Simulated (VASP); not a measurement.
Write the native input for VASP 6.6.1 that does the following.

| Quantity | Value |
| --- | --- |
| Task | single point |
| Functional | PBE |
| Potentials or basis | VASP PAW PBE potentials, release 64 (In_d, Se) |
| Cutoff | 520 eV |
| k mesh | 8 × 8 × 8 |
| Occupations | gaussian, width 0.014 eV |
| Spin | no spin polarisation |
| Dipole correction | no |
| Further INCAR settings | ALGO = Normal; EDIFF = 1e-06; NBANDS = 27 |

The structure of InSe lies in POSCAR:

```
InSe
1.0
    2.0000000000      1.1547005384      8.4400000000
   -2.0000000000      1.1547005384      8.4400000000
    0.0000000000     -2.3094010768      8.4400000000
In Se
2 2
Direct
    0.8886000000      0.8886000000      0.8886000000
    0.0000000000      0.0000000000      0.0000000000
    0.1719000000      0.1719000000      0.1719000000
    0.3835000000      0.3835000000      0.3835000000
```

These files were run (other wordings do the same):

INCAR

```
PREC = Accurate ; ENCUT = 520
EDIFF = 1E-6 ; ISMEAR = 0
SIGMA = 0.014 ; LREAL = F
LASPH = T ; NELM = 80
ALGO = Normal ; ISIF = 2
LWAVE = F ; LCHARG = F
GGA = PE ; NBANDS = 27
```

KPOINTS

```
Automatic mesh
0
Gamma
  8 8 8
```

Potentials or basis: VASP PAW PBE potentials, release 64 (In_d, Se).

Run with:

```bash
$ cat potpaw_PBE.64/In_d/POTCAR potpaw_PBE.64/Se/POTCAR > POTCAR
$ mpirun -np 1 vasp_std > vasp.out
```

It gave:

```yaml
Pressure: 2.8 GPa
Largest_force: 0.381 eV/Å
Band_gap_on_the_k_mesh: 0.43 eV
```

Caveat: spin-orbit coupling is left out, which moves the levels of the heavy elements.

Run time: 11 min on 1 thread of AMD EPYC 9R45 96-Core Processor (Zen 5) (shared host), peak memory 0.71 GiB.
